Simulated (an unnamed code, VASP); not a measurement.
Two plane-wave programs on Ge

INCAR

```
SYSTEM = Ge
ALGO = Normal
EDIFF = 1E-6
EDIFFG = -0.01
ENCUT = 600
GGA = PS
IBRION = 2
ISIF = 3
ISMEAR = 0
LASPH = .True.
LCHARG = .False.
LREAL = .False.
LWAVE = .False.
NELM = 60
NSW = 100
PREC = Accurate
SIGMA = 0.1
```

KPOINTS

```
k-points
0
Gamma
  22 22 22
  0 0 0
```

Contents of POSCAR:

```
Ge
1.0
    0.0000000000      2.0143935885      2.3976905152
    1.9147044320      0.0000000000      2.3976905152
    1.9147044320      2.0143935885      0.0000000000
Ge
1
Direct
    0.0000000000      0.0000000000      0.0000000000
```

Input for the unnamed code:

```yaml
crystal:
  lattice:
    - [0.0, 2.0143935885, 2.3976905152]
    - [1.914704432, 0.0, 2.3976905152]
    - [1.914704432, 2.0143935885, 0.0]
  atoms:
    - { symbol: Ge, position: [0.0, 0.0, 0.0] }
basis:
  ecutwfc: 420
kpoints:
  mp_grid: { grid: [22, 22, 22] }
hamiltonian:
  xc: pbesol
scf:
  occupations: { method: gaussian, width: 0.1 }
output:
  forces: true
  stress: true
  eigenvalues: true
relax:
  adjacent_minimum: "off"
  f_tol: 0.01
  max_steps: 80
  cell: { stress_tol: 0.05 }
```

Alike in both runs: task relaxation of cell and atoms; functional PBEsol; k mesh 22 × 22 × 22; occupations gaussian, width 0.1 eV; no spin polarisation.

|  | VASP | unnamed code |
| --- | --- | --- |
| version | VASP 6.6.1 | unnamed code |
| potentials or method | VASP PAW PBE potentials, release 64 (Ge_d) | scalar-relativistic, plane waves, PAW |
| plane-wave cutoff (eV) | 600 | 420 |
| valence electrons in the cell | 14 | 14 |

The unnamed code gave:

```
gap on the k mesh at the Fermi level, each at its own relaxed structure (eV)  : none
relaxed volume (Å³/atom)                                                      : 18.37
relaxed length of the cell vector where the two differ most in proportion (Å) : 2.895
```

Task: Which values does VASP return?

Result: gap on the k mesh at the Fermi level, each at its own relaxed structure (eV): none; relaxed volume (Å³/atom): 18.50; relaxed length of the cell vector where the two differ most in proportion (Å): 2.944.

VASP's potentials were made for PBE, not for PBEsol. A gap of «none» marks a metal or a gap that the smearing closes.
